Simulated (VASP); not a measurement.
**VSiSeS: single point with PBE+D3(BJ)**

The system is VSiSeS, a slab with vacuum.

```
V S Se Si
1.0
     3.22057    0.00000    0.00000
    -1.61028    2.78909    0.00000
     0.00000    0.00000   20.35739
V S Se Si
1 1 1 1
Direct
  0.00000 0.00000 0.27737
  0.33333 0.66667 0.34667
  0.66667 0.33333 0.19649
  0.33333 0.83333 0.46948
```

* Program: VASP 6.6.1
* Task: single point
* Functional: PBE
* Dispersion: D3(BJ)
* Potentials or basis: VASP PAW PBE potentials, release 64 (V_sv, S, Se, Si)
* Cutoff: 400 eV
* k mesh: 9 × 9 × 1
* Occupations: gaussian, width 0.1 eV
* Spin: collinear spin, ferromagnetic start
* Starting moments: [0.51, 0.0, 0.0, 2.0] μB

- Largest force: 0.828 eV/Å
- Net moment: 0.00 μB per cell
- Valence electrons inside the program's atomic spheres: V 11.57; S 3.71; Se 3.85; Si 1.47
- Dispersion energy per atom: -0.358 eV

Forces on the atoms (eV/Å):
```
V   -0.051  0.044  0.045
S   -0.133  0.269  0.719
Se   0.004  0.002 -0.020
Si   0.180 -0.316 -0.743
```

Levels at points of the mesh, in eV from the Fermi level:
Spin up:
| k point | band 12 | band 13 | band 14 | band 15 | band 16 | band 17 |
| --- | --- | --- | --- | --- | --- | --- |
| (0.00, 0.00, 0.00) | -0.79 | -0.21 | -0.20 | 0.46 | 0.47 | 1.11 |
Spin down:
| k point | band 12 | band 13 | band 14 | band 15 | band 16 | band 17 |
| --- | --- | --- | --- | --- | --- | --- |
| (0.00, 0.00, 0.00) | -0.79 | -0.21 | -0.20 | 0.46 | 0.47 | 1.11 |

Run time: 7.4 min on 1 thread of Intel(R) Xeon(R) 6975P-C (Granite Rapids), on a shared host, peak memory 0.46 GiB.

With open d or f shells a metallic result of PBE can be an artefact of self-interaction; +U or a hybrid may open a gap.
